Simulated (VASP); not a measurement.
Here is a VASP 6.6.1 calculation.

INCAR

```
SYSTEM = Ta2N3
  PREC = Accurate
  ENCUT = 520
  EDIFF = 1E-6
  ISMEAR = 0
  SIGMA = 0.1
  LREAL = Auto
  LASPH = .TRUE.
  NELM = 100
  ALGO = Fast
  ISIF = 2
  LWAVE = .FALSE.
  LCHARG = .FALSE.
  GGA = PS
  NBANDS = 90
  KPAR = 4
```

KPOINTS

```
Automatic mesh
0
G
  6 12 6
  0 0 0
```

Contents of POSCAR:

```
Ta2N3
1.0
    8.3748116423      0.0000000000      0.0000000000
    0.0000000000      3.0546565635      0.0000000000
    0.0000000000      0.0000000000      8.4385859117
Ta N
8 12
Direct
    0.0211648518      0.2500000000      0.6872986923
    0.9788351482      0.7500000000      0.3127013077
    0.4788351482      0.7500000000      0.1872986923
    0.5211648518      0.2500000000      0.8127013077
    0.1933197118      0.2500000000      0.0062297193
    0.8066802882      0.7500000000      0.9937702807
    0.3066802882      0.7500000000      0.5062297193
    0.6933197118      0.2500000000      0.4937702807
    0.4529984852      0.2500000000      0.3737153873
    0.5470015148      0.7500000000      0.6262846127
    0.0470015148      0.7500000000      0.8737153873
    0.9529984852      0.2500000000      0.1262846127
    0.1203661639      0.2500000000      0.4529725812
    0.8796338361      0.7500000000      0.5470274188
    0.3796338361      0.7500000000      0.9529725812
    0.6203661639      0.2500000000      0.0470274188
    0.2822060486      0.2500000000      0.6944582384
    0.7177939514      0.7500000000      0.3055417616
    0.2177939514      0.7500000000      0.1944582384
    0.7822060486      0.2500000000      0.8055417616
```

Potentials or basis: VASP PAW PBE potentials, release 64 (Ta_pv, N).

Run with:

```console
$ cat potpaw_PBE.64/Ta_pv/POTCAR potpaw_PBE.64/N/POTCAR > POTCAR
$ mpirun -np 4 vasp_std > vasp.out
```

Task: What does it give for the largest force?

Result: 0.019 eV/Å.

Task: What does it give for the pressure?

Result: -26.2 GPa.

Task: Estimate the band gap on the k mesh.

Result: Zero (bands 74 and 75 overlap by 1.05 eV).

Forces in eV/Å, atoms in the order of the input:
```
Ta   0.003  0.000  0.019
Ta  -0.003  0.000 -0.019
Ta  -0.003  0.000  0.019
Ta   0.003  0.000 -0.019
Ta   0.009  0.000 -0.013
Ta  -0.009  0.000  0.013
Ta  -0.009  0.000 -0.013
Ta   0.009  0.000  0.013
N    0.003  0.000  0.010
N   -0.003  0.000 -0.010
N   -0.003  0.000  0.010
N    0.003  0.000 -0.010
N   -0.003  0.000 -0.013
N    0.003  0.000  0.013
N    0.003  0.000 -0.013
N   -0.003  0.000  0.013
N    0.008  0.000  0.012
N   -0.008  0.000 -0.012
N   -0.008  0.000  0.012
N    0.008  0.000 -0.012
```

Caveat: the cell stands under tension; the PAW data sets were made with another functional, which shifts forces and pressure a little; spin-orbit coupling is left out, which moves the levels of the heavy elements.

Run time: the PBEsol single point behind this (20 atoms in its input) took 45 min on 4 MPI ranks of virtual AMD Turin. The host was shared, so the time is rough.
